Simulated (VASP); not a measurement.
# As in VASP: single point with LDA

Aim: the single point of As with LDA.

All numbers are computed with VASP 6.6.1; they aren't measurements. Logs are shortened: lines on timing, memory, paths and dates and some standing lists are left out, and cuts for length are marked.

**1. The cell of the first run**

The cell holds a sheet with vacuum, 2 atoms: a = 3.600 Å, b = 3.600 Å, c = 15.400 Å, α = 90.00°, β = 90.00°, γ = 120.00°.

**2. Single point, LDA**

Input file INCAR:

```
SYSTEM = As
PREC     = Accurate       ! precision mode
ENCUT    = 400            ! plane-wave cutoff, eV
EDIFF    = 1E-6           ! SCF threshold, eV
ISMEAR   = 0              ! smearing method
SIGMA    = 0.03           ! smearing width, eV
LREAL    = .False.        ! projectors in reciprocal space
LASPH    = .True.         ! aspherical terms in the spheres
NELM     = 120            ! most SCF steps
ALGO     = Normal         ! electronic algorithm
ISIF     = 2              ! what is computed and relaxed
LWAVE    = .False.        ! write WAVECAR
LCHARG   = .True.         ! write CHGCAR
LDIPOL   = .True.       
IDIPOL   = 3            
DIPOL    = 0.5 0.5 0.500
GGA      = CA             ! functional
LELF     = .True.         ! ELF
LVHAR    = .True.       
LVACPOTAV= .True.       
NBANDS   = 12             ! bands
GGA_COMPAT= .False.      
NELMDL   = -8
```

Input file KPOINTS:

```
regular mesh
0
Gamma
  12 12 1
  0 0 0
```

Input file POSCAR:

```
As
1.0
    3.6000000000      0.0000000000      0.0000000000
   -1.8000000000      3.1176914536      0.0000000000
    0.0000000000      0.0000000000     15.4000000000
As
2
Direct
    0.3333330000      0.6666670000      0.4545454545
    0.6666670000      0.3333330000      0.5454545455
```

Potentials or basis: VASP PAW LDA potentials, release 64 (As).

Launch:

```bash
$ cat potpaw_LDA.64/As/POTCAR > POTCAR
$ mpirun -np 1 vasp_std > vasp.out
```

OUTCAR:

```text
SYSTEM = As
   PREC = Accurate
   ENCUT = 400
   EDIFF = 1E-6
   ISMEAR = 0
   LREAL = .False.
   LASPH = .True.
   NELM = 120
   ISIF = 2
   GGA = CA
   NELMDL = -8

 ion  position               nearest neighbor table
   1  0.333  0.667  0.455-   2 2.51   2 2.51   2 2.51
   2  0.667  0.333  0.545-   1 2.51   1 2.51   1 2.51

  LATTYP: Found a hexagonal cell.
 ALAT       =     3.6000000000
 C/A-ratio  =     4.2777777778

  Lattice vectors:

 A1 = (   3.6000000000,   0.0000000000,   0.0000000000)
 A2 = (  -1.8000000000,   3.1176914536,   0.0000000000)
 A3 = (   0.0000000000,   0.0000000000,  15.4000000000)

Analysis of symmetry for initial positions (statically):
=====================================================================
 Subroutine PRICEL returns:
 Original cell was already a primitive cell.

 Routine SETGRP: Setting up the symmetry group for a
 hexagonal supercell.

 Subroutine GETGRP returns: Found 12 space group operations
 (whereof 12 operations were pure point group operations)
 out of a pool of 24 trial point group operations.

The static configuration has the point symmetry D_3d.

Analysis of symmetry for dynamics (positions and initial velocities):
=====================================================================
 Subroutine PRICEL returns:
 Original cell was already a primitive cell.

 Routine SETGRP: Setting up the symmetry group for a
 hexagonal supercell.

 Subroutine GETGRP returns: Found 12 space group operations
 (whereof 12 operations were pure point group operations)
 out of a pool of 24 trial point group operations.

The dynamic configuration has the point symmetry D_3d.

 Subroutine INISYM returns: Found 12 space group operations
 (whereof 12 operations are pure point group operations),
 and found     1 'primitive' translations

----------------------------------------------------------------------------------------

                                     Primitive cell

  volume of cell :     172.8448

  direct lattice vectors                    reciprocal lattice vectors
     3.600000000  0.000000000  0.000000000     0.277777778  0.160375075  0.000000000
    -1.800000000  3.117691454  0.000000000     0.000000000  0.320750150  0.000000000
     0.000000000  0.000000000 15.400000000     0.000000000  0.000000000  0.064935065

  length of vectors
     3.600000000  3.600000000 15.400000000     0.320750150  0.320750150  0.064935065

  position of ions in fractional coordinates (direct lattice)
     0.333333000  0.666667000  0.454545454
     0.666667000  0.333333000  0.545454546

  ion indices of the primitive-cell ions
   primitive index   ion index
                 1           1
                 2           2

----------------------------------------------------------------------------------------

 KPOINTS: regular mesh

Automatic generation of k-mesh.
 Grid dimensions read from file:
 generate k-points for:   12   12    1

 Generating k-lattice:

  Cartesian coordinates                     Fractional coordinates (reciprocal lattice)
     0.023148148  0.013364590  0.000000000     0.083333333  0.000000000  0.000000000
     0.000000000  0.026729179  0.000000000     0.000000000  0.083333333  0.000000000
     0.000000000  0.000000000  0.064935065     0.000000000  0.000000000  1.000000000

  Length of vectors
     0.026729179  0.026729179  0.064935065

  Shift w.r.t. Gamma in fractional coordinates (k-lattice)
     0.000000000  0.000000000  0.000000000

 Subroutine IBZKPT returns following result:
 ===========================================

 Found     19 irreducible k-points:

 Following reciprocal coordinates:
            Coordinates               Weight
  0.000000  0.000000  0.000000      1.000000
  0.083333  0.000000  0.000000      6.000000
  0.166667  0.000000  0.000000      6.000000
  0.250000  0.000000  0.000000      6.000000
  0.333333  0.000000  0.000000      6.000000
  0.416667  0.000000  0.000000      6.000000
[... 11 lines left out ...]
  0.333333  0.250000  0.000000     12.000000
  0.333333  0.333333  0.000000      2.000000
   k-points           NKPTS =     19   k-points in BZ     NKDIM =     19   number of bands    NBANDS=     12
   number of dos      NEDOS =    301   number of ions     NIONS =      2
   total plane-waves  NPLWV =  57600
   dimension x,y,z NGX =    24 NGY =   24 NGZ =  100
   dimension x,y,z NGXF=    48 NGYF=   48 NGZF=  200
   ions per type =               2
   NGX,Y,Z   is equivalent  to a cutoff of  11.08, 11.08, 10.80 a.u.
   NGXF,Y,Z  is equivalent  to a cutoff of  22.17, 22.17, 21.59 a.u.
 SYSTEM =  As
   PREC   = accura    normal or accurate (medium, high low for compatibility)
   ISTART =      0    job   : 0-new  1-cont  2-samecut
   ICHARG =      2    charge: 1-file 2-atom 10-const
   ISPIN  =      1    spin polarized calculation?
   LNONCOLLINEAR =      F non collinear calculations
   LSORBIT =      F    spin-orbit coupling
   LASPH  =      T    aspherical Exc in radial PAW
   ENCUT  =  400.0 eV  29.40 Ry    5.42 a.u.   5.87  5.87 25.11*2*pi/ulx,y,z
   NELM   =    120;   NELMIN=  2; NELMDL= -8     # of ELM steps
   EDIFF  = 0.1E-05   stopping-criterion for ELM
   LREAL  =      F    real-space projection
   EDIFFG = 0.1E-04   stopping-criterion for IOM
   NSW    =      0    number of steps for IOM
   IBRION =     -1    ionic relax: 0-MD 1-quasi-New 2-CG
   NFREE  =      0    steps in history (QN), initial steepest desc. (CG)
   ISIF   =      2    stress and relaxation
   ISYM   =      2    0-nonsym 1-usesym 2-fastsym
   POTIM  = 0.5000    time-step for ionic-motion
   TEBEG  =    0.0;   TEEND  =   0.0 temperature during run
   PSTRESS=    0.0 pullay stress
   NELECT =      10.0000    total number of electrons
   NUPDOWN=      -1.0000    fix difference up-down
   EMIN   =  10.00;   EMAX   =-10.00  energy-range for DOS
   EFERMI =   0.00;   METHOD = LEGACY
   ISMEAR =     0;   SIGMA  =   0.03  broadening in eV -4-tet -1-fermi 0-gaus
   EFERMI_NEDOS =   21; number of points for ismear=-14 and -15
   IALGO  =     38    algorithm
   IMIX   =      4    mixing-type and parameters
     AMIX     =   0.40;   BMIX     =  1.00
     AMIX_MAG =   1.60;   BMIX_MAG =  1.00
  volume/ion in A,a.u.               =      86.42       583.21
  Fermi-wavevector in a.u.,A,eV,Ry     =   0.633173  1.196524  5.454693  0.400909
  Thomas-Fermi vector in A             =   1.696740
   LORBIT       =      0    0 simple, 1 ext, 2 COOP (PROOUT), +10 PAW based schemes
   GGA     = CA    functional components
   LHFCALC =     F    Hartree Fock is set to
   AEXX    =    0.0000 exact exchange contribution
   IVDW    =     0    specifies the selected vdW correction
   LEPSILON=     F    determine dielectric tensor
   LRPA    =     F    only Hartree local field effects (RPA)
 non-spin polarized calculation
 Gauss-broadening in eV      SIGMA  =   0.03
  energy-cutoff  :      400.00
  volume of cell :      172.84
 maximum number of plane-waves:      3166
 NGX is ok and might be reduce to    24

 number of electron      10.0000000 magnetization

 number of electron       9.9999998 magnetization

 dipolmoment           0.000000      0.000000     -0.000000 electrons x Angstroem

 Free energy of the ion-electron system (eV)
  ---------------------------------------------------
  ext. energy  EPLUGINS =         0.00000000
  ---------------------------------------------------
  free energy    TOTEN  =       -10.42967188 eV

  energy without entropy =      -10.42967188  energy(sigma->0) =      -10.42967188

 E-fermi :  -2.9399     XC(G=0):  -3.4642

 val. band max:       -3.0701709244   @ k =   0.0000   0.0000   0.0000
 cond. band min:      -1.5627825216   @ k =   0.3333   0.0000   0.0000
 fundamental gap:      1.5073884028
 Fermi energy:        -2.9398720655

 k-point     1 :       0.0000    0.0000    0.0000
  band No.  band energies     occupation
      1     -16.5921      2.00000
      2     -10.3229      2.00000
      3      -3.6763      2.00000
      4      -3.0702      2.00000
      5      -3.0702      2.00000
      6      -1.2434      0.00000
      7       0.3861      0.00000
      8       0.3861      0.00000
      9       2.0078      0.00000
     10       2.1456      0.00000
     11       3.5862      0.00000
     12       4.5984      0.00000

 k-point     2 :       0.0833    0.0000    0.0000
  band No.  band energies     occupation
      1     -16.4999      2.00000
      2     -10.3100      2.00000
      3      -3.9823      2.00000
      4      -3.6285      2.00000
      5      -3.2770      2.00000
      6      -0.5969      0.00000
      7       0.2557      0.00000
      8       0.5937      0.00000
      9       2.1389      0.00000
     10       2.2567      0.00000
     11       3.6832      0.00000
     12       4.7072      0.00000

 k-point     3 :       0.1667    0.0000    0.0000
  band No.  band energies     occupation
      1     -16.2260      2.00000
      2     -10.3182      2.00000
      3      -5.3052      2.00000
      4      -3.7354      2.00000
      5      -3.5224      2.00000
      6      -0.9028      0.00000
      7       0.9214      0.00000
      8       0.9998      0.00000
      9       2.4351      0.00000
     10       2.6066      0.00000
     11       3.8930      0.00000
     12       4.9337      0.00000
[... 211 lines left out ...]
 k-point    18 :       0.3333    0.2500    0.0000
  band No.  band energies     occupation
      1     -13.6781      2.00000
      2     -12.4629      2.00000
      3      -7.2335      2.00000
      4      -5.5501      2.00000
      5      -4.6390      2.00000
      6      -0.9316      0.00000
      7       0.9121      0.00000
      8       1.4977      0.00000
      9       4.6075      0.00000
     10       5.1955      0.00000
     11       5.5956      0.00000
     12       6.0323      0.00000

 k-point    19 :       0.3333    0.3333    0.0000
  band No.  band energies     occupation
      1     -13.0546      2.00000
      2     -13.0545      2.00000
      3      -7.4636      2.00000
      4      -5.0750      2.00000
      5      -5.0750      2.00000
      6      -1.1813      0.00000
      7       1.3917      0.00000
      8       1.3917      0.00000
      9       4.8988      0.00000
     10       5.7727      0.00000
     11       5.7727      0.00000
     12       6.6079      0.00000

------------------------ aborting loop because EDIFF is reached ----------------------------------------

  FORCE on cell =-STRESS in cart. coord.  units (eV):
  Direction    XX          YY          ZZ          XY          YZ          ZX
  --------------------------------------------------------------------------------------
  -------------------------------------------------------------------------------------
  Total       -1.2385531     -1.2385531     -0.6054639      0.0000000      0.0000000      0.0000000
  in kB      -11.4807127    -11.4807127     -5.6123210      0.0000000      0.0000000      0.0000000
  external PRESSURE =      -9.5245821 kB  Pullay stress =       0.0000000 kB

 VOLUME and BASIS-vectors are now :
 -----------------------------------------------------------------------------
  energy-cutoff  :      400.00
  volume of cell :      172.84
      direct lattice vectors                 reciprocal lattice vectors
     3.600000000  0.000000000  0.000000000     0.277777778  0.160375075  0.000000000
    -1.800000000  3.117691454  0.000000000     0.000000000  0.320750150  0.000000000
     0.000000000  0.000000000 15.400000000     0.000000000  0.000000000  0.064935065

 POSITION                                       TOTAL-FORCE (eV/Angst)
 -----------------------------------------------------------------------------------
     -0.00000      2.07846      7.00000        -0.000000      0.000000      0.427826
      1.80000      1.03923      8.40000         0.000000     -0.000000     -0.427826
 -----------------------------------------------------------------------------------
    total drift:                               -0.000000      0.000000      0.000000

  FREE ENERGIE OF THE ION-ELECTRON SYSTEM (eV)
  ---------------------------------------------------
  free  energy   TOTEN  =       -10.4296718800 eV

  energy  without entropy=      -10.4296718800  energy(sigma->0) =      -10.42967188

 vacuum level on the upper side and lower side of the slab         2.508         2.508
```

Wall time 24 s (1 thread of Intel Xeon 8481C, shared host); peak memory 0.19 GiB.

What came out:

* Free energy: -10.4297 eV
* Largest force: 0.428 eV/Å
* Band gap on the k mesh: 1.51 eV (least direct gap 1.83 eV)

Forces on the atoms (eV/Å):
```
As   0.000  0.000  0.428
As   0.000  0.000 -0.428
```

Levels at points of the mesh, in eV from the valence-band top:
```tsv
k point	band 3	band 4	band 5	band 6	band 7	band 8
(0.00, 0.00, 0.00)	-0.61	0.00	0.00	1.83	3.46	3.46
(0.50, 0.00, 0.00)	-3.44	-1.88	-1.61	1.88	3.04	4.45
```
